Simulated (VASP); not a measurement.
# In3TeCl (Pm-3m) in VASP: single point with LDA

Aim: the single point of In3TeCl with LDA.

Everything below comes from runs of VASP 6.6.1. Logs are shortened: lines on timing, memory, paths and dates and some standing lists are left out, and cuts for length are marked.

## (1) The cell of the first run

It takes space group Pm-3m (No. 221, cubic). The conventional cell has a = 5.220 Å, b = 5.220 Å, c = 5.220 Å, α = 90.00°, β = 90.00°, γ = 90.00°. Within 4.8 Å of Te (site symmetry m-3m) lie 12 In at 3.69 Å and 8 Cl at 4.52 Å. Within 3.4 Å of Cl (site symmetry m-3m) lie 6 In at 2.61 Å. Within 3.4 Å of In (site symmetry 4/mmm) lie 2 Cl at 2.61 Å.

## (2) Single point, LDA

INCAR reads:

```
SYSTEM = In3TeCl
  PREC = Accurate
  ENCUT = 520
  EDIFF = 1E-6
  ISMEAR = 0
  SIGMA = 0.05
  LREAL = .FALSE.
  LASPH = .TRUE.
  NELM = 80
  ALGO = Normal
  ISIF = 2
  LWAVE = .FALSE.
  LCHARG = .FALSE.
  GGA = CA
  NBANDS = 34
```

KPOINTS reads:

```
Automatic mesh
0
G
  4 4 4
  0 0 0
```

POSCAR reads:

```
In3TeCl
1.0
    5.2200000000      0.0000000000      0.0000000000
    0.0000000000      5.2200000000      0.0000000000
    0.0000000000      0.0000000000      5.2200000000
Te Cl In
1 1 3
Direct
    0.0000000000      0.0000000000      0.0000000000
    0.5000000000      0.5000000000      0.5000000000
    0.5000000000      0.5000000000      0.0000000000
    0.5000000000      0.0000000000      0.5000000000
    0.0000000000      0.5000000000      0.5000000000
```

Potentials or basis: VASP PAW LDA potentials, release 64 (Te, Cl, In_d).

The run is started by

```bash
> cat potpaw_LDA.64/Te/POTCAR potpaw_LDA.64/Cl/POTCAR potpaw_LDA.64/In_d/POTCAR > POTCAR
> mpirun -np 1 vasp_std > vasp.out
```

OUTCAR:

```text
SYSTEM = In3TeCl
   PREC = Accurate
   ENCUT = 520
   EDIFF = 1E-6
   ISMEAR = 0
   LREAL = .FALSE.
   LASPH = .TRUE.
   NELM = 80
   ISIF = 2
   GGA = CA

 ion  position               nearest neighbor table
   1  0.000  0.000  0.000-   3 3.69   4 3.69   5 3.69   4 3.69   5 3.69   3 3.69   5 3.69   5 3.69
                             3 3.69   4 3.69   4 3.69   3 3.69
   2  0.500  0.500  0.500-   3 2.61   4 2.61   5 2.61   3 2.61   4 2.61   5 2.61
   3  0.500  0.500  0.000-   2 2.61   2 2.61   4 3.69   5 3.69   1 3.69   4 3.69   5 3.69   1 3.69
                             4 3.69   4 3.69   1 3.69   5 3.69   5 3.69   1 3.69
   4  0.500  0.000  0.500-   2 2.61   2 2.61   3 3.69   5 3.69   1 3.69   3 3.69   1 3.69   3 3.69
                             5 3.69   3 3.69   1 3.69   5 3.69   1 3.69   5 3.69
   5  0.000  0.500  0.500-   2 2.61   2 2.61   3 3.69   4 3.69   1 3.69   3 3.69   1 3.69   4 3.69
                             1 3.69   1 3.69   3 3.69   4 3.69   3 3.69   4 3.69

  LATTYP: Found a simple cubic cell.
 ALAT       =     5.2200000000

  Lattice vectors:

 A1 = (   5.2200000000,   0.0000000000,   0.0000000000)
 A2 = (   0.0000000000,   5.2200000000,   0.0000000000)
 A3 = (   0.0000000000,   0.0000000000,   5.2200000000)

Analysis of symmetry for initial positions (statically):
=====================================================================
 Subroutine PRICEL returns:
 Original cell was already a primitive cell.

 Routine SETGRP: Setting up the symmetry group for a
 simple cubic supercell.

 Subroutine GETGRP returns: Found 48 space group operations
 (whereof 48 operations were pure point group operations)
 out of a pool of 48 trial point group operations.

The static configuration has the point symmetry O_h .

Analysis of symmetry for dynamics (positions and initial velocities):
=====================================================================
 Subroutine PRICEL returns:
 Original cell was already a primitive cell.

 Routine SETGRP: Setting up the symmetry group for a
 simple cubic supercell.

 Subroutine GETGRP returns: Found 48 space group operations
 (whereof 48 operations were pure point group operations)
 out of a pool of 48 trial point group operations.

The dynamic configuration has the point symmetry O_h .

 Subroutine INISYM returns: Found 48 space group operations
 (whereof 48 operations are pure point group operations),
 and found     1 'primitive' translations

----------------------------------------------------------------------------------------

                                     Primitive cell

  volume of cell :     142.2366

  direct lattice vectors                    reciprocal lattice vectors
     5.220000000  0.000000000  0.000000000     0.191570881  0.000000000  0.000000000
     0.000000000  5.220000000  0.000000000     0.000000000  0.191570881  0.000000000
     0.000000000  0.000000000  5.220000000     0.000000000  0.000000000  0.191570881

  length of vectors
     5.220000000  5.220000000  5.220000000     0.191570881  0.191570881  0.191570881

  position of ions in fractional coordinates (direct lattice)
     0.000000000  0.000000000  0.000000000
     0.500000000  0.500000000  0.500000000
     0.500000000  0.500000000  0.000000000
     0.500000000  0.000000000  0.500000000
     0.000000000  0.500000000  0.500000000

  ion indices of the primitive-cell ions
   primitive index   ion index
                 1           1
                 2           2
                 3           3
                 4           4
                 5           5

----------------------------------------------------------------------------------------

 KPOINTS: Automatic mesh

Automatic generation of k-mesh.
 Grid dimensions read from file:
 generate k-points for:    4    4    4

 Generating k-lattice:

  Cartesian coordinates                     Fractional coordinates (reciprocal lattice)
     0.047892720  0.000000000  0.000000000     0.250000000  0.000000000  0.000000000
     0.000000000  0.047892720  0.000000000     0.000000000  0.250000000  0.000000000
     0.000000000  0.000000000  0.047892720     0.000000000  0.000000000  0.250000000

  Length of vectors
     0.047892720  0.047892720  0.047892720

  Shift w.r.t. Gamma in fractional coordinates (k-lattice)
     0.000000000  0.000000000  0.000000000

 Subroutine IBZKPT returns following result:
 ===========================================

 Found     10 irreducible k-points:

 Following reciprocal coordinates:
            Coordinates               Weight
  0.000000  0.000000  0.000000      1.000000
  0.250000  0.000000  0.000000      6.000000
  0.500000  0.000000  0.000000      3.000000
  0.250000  0.250000  0.000000     12.000000
  0.500000  0.250000  0.000000     12.000000
  0.500000  0.500000  0.000000      3.000000
  0.250000  0.250000  0.250000      8.000000
  0.500000  0.250000  0.250000     12.000000
  0.500000  0.500000  0.250000      6.000000
  0.500000  0.500000  0.500000      1.000000
   k-points           NKPTS =     10   k-points in BZ     NKDIM =     10   number of bands    NBANDS=     34
   number of dos      NEDOS =    301   number of ions     NIONS =      5
   total plane-waves  NPLWV =  64000
   dimension x,y,z NGX =    40 NGY =   40 NGZ =   40
   dimension x,y,z NGXF=    80 NGYF=   80 NGZF=   80
   ions per type =               1   1   3
   NGX,Y,Z   is equivalent  to a cutoff of  12.74, 12.74, 12.74 a.u.
   NGXF,Y,Z  is equivalent  to a cutoff of  25.48, 25.48, 25.48 a.u.
 SYSTEM =  In3TeCl
   PREC   = accura    normal or accurate (medium, high low for compatibility)
   ISTART =      0    job   : 0-new  1-cont  2-samecut
   ICHARG =      2    charge: 1-file 2-atom 10-const
   ISPIN  =      1    spin polarized calculation?
   LNONCOLLINEAR =      F non collinear calculations
   LSORBIT =      F    spin-orbit coupling
   LASPH  =      T    aspherical Exc in radial PAW
   ENCUT  =  520.0 eV  38.22 Ry    6.18 a.u.   9.71  9.71  9.71*2*pi/ulx,y,z
   NELM   =     80;   NELMIN=  2; NELMDL= -5     # of ELM steps
   EDIFF  = 0.1E-05   stopping-criterion for ELM
   LREAL  =      F    real-space projection
   EDIFFG = 0.1E-04   stopping-criterion for IOM
   NSW    =      0    number of steps for IOM
   IBRION =     -1    ionic relax: 0-MD 1-quasi-New 2-CG
   NFREE  =      0    steps in history (QN), initial steepest desc. (CG)
   ISIF   =      2    stress and relaxation
   ISYM   =      2    0-nonsym 1-usesym 2-fastsym
   POTIM  = 0.5000    time-step for ionic-motion
   TEBEG  =    0.0;   TEEND  =   0.0 temperature during run
   PSTRESS=    0.0 pullay stress
   NELECT =      52.0000    total number of electrons
   NUPDOWN=      -1.0000    fix difference up-down
   EMIN   =  10.00;   EMAX   =-10.00  energy-range for DOS
   EFERMI =   0.00;   METHOD = LEGACY
   ISMEAR =     0;   SIGMA  =   0.05  broadening in eV -4-tet -1-fermi 0-gaus
   EFERMI_NEDOS =   21; number of points for ismear=-14 and -15
   IALGO  =     38    algorithm
   IMIX   =      4    mixing-type and parameters
     AMIX     =   0.40;   BMIX     =  1.00
     AMIX_MAG =   1.60;   BMIX_MAG =  1.00
  volume/ion in A,a.u.               =      28.45       191.97
  Fermi-wavevector in a.u.,A,eV,Ry     =   1.170592  2.212098 18.643858  1.370285
  Thomas-Fermi vector in A             =   2.307048
   LORBIT       =      0    0 simple, 1 ext, 2 COOP (PROOUT), +10 PAW based schemes
   GGA     = CA    functional components
   LHFCALC =     F    Hartree Fock is set to
   AEXX    =    0.0000 exact exchange contribution
   IVDW    =     0    specifies the selected vdW correction
   LEPSILON=     F    determine dielectric tensor
   LRPA    =     F    only Hartree local field effects (RPA)
 non-spin polarized calculation
 Gauss-broadening in eV      SIGMA  =   0.05
  energy-cutoff  :      520.00
  volume of cell :      142.24
 maximum number of plane-waves:      3887
 NGX is ok and might be reduce to    40
   NGX = 19   NGY = 19   NGZ = 19

 number of electron      52.0000004 magnetization

 Free energy of the ion-electron system (eV)
  ---------------------------------------------------
  ext. energy  EPLUGINS =         0.00000000
  ---------------------------------------------------
  free energy    TOTEN  =       -15.27414894 eV

  energy without entropy =      -15.27136789  energy(sigma->0) =      -15.27275842

 E-fermi :   6.1318     XC(G=0):  -9.7557

 val. band max:        5.8844491751   @ k =   0.5000   0.0000   0.0000
 cond. band min:       6.1323948610   @ k =   0.5000   0.5000   0.0000
 fundamental gap:      0.2479456858
 Fermi energy:         6.1317568811

 k-point     1 :       0.0000    0.0000    0.0000
  band No.  band energies     occupation
      1     -12.4085      2.00000
      2      -8.7265      2.00000
      3      -8.7265      2.00000
      4      -8.7265      2.00000
      5      -8.6453      2.00000
      6      -8.6453      2.00000
[... 26 lines left out ...]
     33      10.8025      0.00000
     34      10.8025      0.00000

 k-point     2 :       0.2500    0.0000    0.0000
  band No.  band energies     occupation
      1     -12.3315      2.00000
      2      -8.7238      2.00000
      3      -8.7131      2.00000
      4      -8.6966      2.00000
      5      -8.6966      2.00000
      6      -8.6448      2.00000
[... 26 lines left out ...]
     33      11.0491      0.00000
     34      11.8759      0.00000

 k-point     3 :       0.5000    0.0000    0.0000
  band No.  band energies     occupation
      1     -12.2488      2.00000
      2      -8.8082      2.00000
      3      -8.7210      2.00000
      4      -8.6443      2.00000
      5      -8.6203      2.00000
      6      -8.6203      2.00000
[... 26 lines left out ...]
     33       8.7260      0.00000
     34      11.5164      0.00000
[... 186 lines left out ...]
 k-point     9 :       0.5000    0.5000    0.2500
  band No.  band energies     occupation
      1     -11.9787      2.00000
      2      -8.8564      2.00000
      3      -8.8564      2.00000
      4      -8.7258      2.00000
      5      -8.6192      2.00000
      6      -8.6192      2.00000
[... 26 lines left out ...]
     33      10.4714      0.00000
     34      10.5116      0.00000

 k-point    10 :       0.5000    0.5000    0.5000
  band No.  band energies     occupation
      1     -11.8747      2.00000
      2      -8.8726      2.00000
      3      -8.8726      2.00000
      4      -8.8726      2.00000
      5      -8.6215      2.00000
      6      -8.6215      2.00000
[... 26 lines left out ...]
     33      12.0281      0.00000
     34      12.0281      0.00000

------------------------ aborting loop because EDIFF is reached ----------------------------------------

  FORCE on cell =-STRESS in cart. coord.  units (eV):
  Direction    XX          YY          ZZ          XY          YZ          ZX
  --------------------------------------------------------------------------------------
  -------------------------------------------------------------------------------------
  Total        4.4922280      4.4922280      4.4922280      0.0000000      0.0000000     -0.0000000
  in kB       50.6012060     50.6012060     50.6012060      0.0000000      0.0000000     -0.0000000
  external PRESSURE =      50.6012060 kB  Pullay stress =       0.0000000 kB

 VOLUME and BASIS-vectors are now :
 -----------------------------------------------------------------------------
  energy-cutoff  :      520.00
  volume of cell :      142.24
      direct lattice vectors                 reciprocal lattice vectors
     5.220000000  0.000000000  0.000000000     0.191570881  0.000000000  0.000000000
     0.000000000  5.220000000  0.000000000     0.000000000  0.191570881  0.000000000
     0.000000000  0.000000000  5.220000000     0.000000000  0.000000000  0.191570881

 POSITION                                       TOTAL-FORCE (eV/Angst)
 -----------------------------------------------------------------------------------
      0.00000      0.00000      0.00000         0.000000      0.000000      0.000000
      2.61000      2.61000      2.61000         0.000000      0.000000      0.000000
      2.61000      2.61000      0.00000         0.000000      0.000000      0.000000
      2.61000      0.00000      2.61000         0.000000      0.000000      0.000000
      0.00000      2.61000      2.61000         0.000000      0.000000      0.000000
 -----------------------------------------------------------------------------------
    total drift:                               -0.000000     -0.000000     -0.000000

  FREE ENERGIE OF THE ION-ELECTRON SYSTEM (eV)
  ---------------------------------------------------
  free  energy   TOTEN  =       -15.2741489407 eV

  energy  without entropy=      -15.2713678919  energy(sigma->0) =      -15.27275842
```

Run time: 68 s. Hardware: 1 thread of Intel Xeon 8259CL, shared host; peak memory 0.22 GiB.

Results:

* Free energy: -15.2741 eV
* Pressure: 5.1 GPa
* Band gap on the k mesh: zero (filled and empty bands touch)

Caveat: the cell stands under pressure; spin-orbit coupling is left out, which moves the levels of the heavy elements.

The gap in the log of VASP goes by the Fermi energy; the results here count the filled bands.